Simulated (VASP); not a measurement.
GdTl3: single point with r2SCAN

GdTl3:

```xyz
8
Lattice="4.7380 4.7380 0.0000 0.0000 4.7380 4.7380 4.7380 0.0000 4.7380" Properties=species:S:1:pos:R:3 pbc="T T T"
Gd    0.0000    0.0000    0.0000
Gd    4.7380    4.7380    4.7380
Tl    0.0000    2.3690    2.3690
Tl    4.7380    2.3690    2.3690
Tl    2.3690    0.0000    2.3690
Tl    2.3690    4.7380    2.3690
Tl    2.3690    2.3690    4.7380
Tl    2.3690    2.3690    0.0000
```

* Program: VASP 6.6.1
* Task: single point
* Functional: r2SCAN
* Potentials or basis: VASP PAW PBE potentials, release 64 (Gd, Tl_d)
* Cutoff: 520 eV
* k mesh: 4 × 4 × 4
* Occupations: fermi-dirac, width 0.0112 eV
* Spin: collinear spin, antiferromagnetic start
* Starting moments: [7.0, -7.0, 0.0, 0.0, 0.0, 0.0, 0.0, 0.0] μB

```json
{
  "Pressure": "0.6 GPa",
  "Band gap on the k mesh": "zero (filled and empty bands overlap)",
  "Net moment": "0.00 μB per cell",
  "Site moments": "Gd +6.89, -6.89; Tl +0.00 μB",
  "Valence electrons inside the program's atomic spheres": "Gd 15.17; Tl 11.29"
}
```

Levels at points of the mesh, in eV from the Fermi level:
Spin up:
| k point | band 54 | band 55 | band 56 | band 57 | band 58 | band 59 | band 60 | band 61 |
| --- | --- | --- | --- | --- | --- | --- | --- | --- |
| (0.00, 0.00, 0.00) | -2.19 | -2.19 | -1.34 | -1.34 | -1.34 | 1.00 | 1.00 | 1.00 |
| (0.50, 0.00, 0.00) | -0.90 | -0.90 | -0.64 | -0.64 | 0.93 | 0.99 | 0.99 | 1.03 |
| (0.50, 0.50, 0.00) | -1.27 | -0.71 | -0.10 | -0.10 | 0.96 | 0.96 | 1.04 | 1.04 |
Spin down:
```csv
k point,band 53,band 54,band 55,band 56,band 57,band 58,band 59,band 60,band 61,band 62
"(0.00, 0.00, 0.00)",-2.19,-2.19,-2.19,-1.34,-1.34,-1.34,1.00,1.00,1.00,1.15
"(0.50, 0.00, 0.00)",-2.74,-0.90,-0.90,-0.64,-0.64,0.93,0.99,0.99,1.03,1.13
"(0.50, 0.50, 0.00)",-1.27,-1.27,-0.71,-0.10,-0.10,0.96,0.96,1.04,1.04,1.07
```

Run time: 51 min on 1 thread of Oxide Virtual Turin-like Processor, on a shared host, peak memory 0.56 GiB.

Caveat: the antiferromagnetic order is the one typed at the start, and another may lie lower; the PAW data sets were made with another functional, which shifts forces and pressure a little; spin-orbit coupling is left out, which moves the levels of the heavy elements; semilocal functionals describe open f shells poorly, which spoils levels, moments and volumes. The state reached can hang on the start; a lower one may exist.
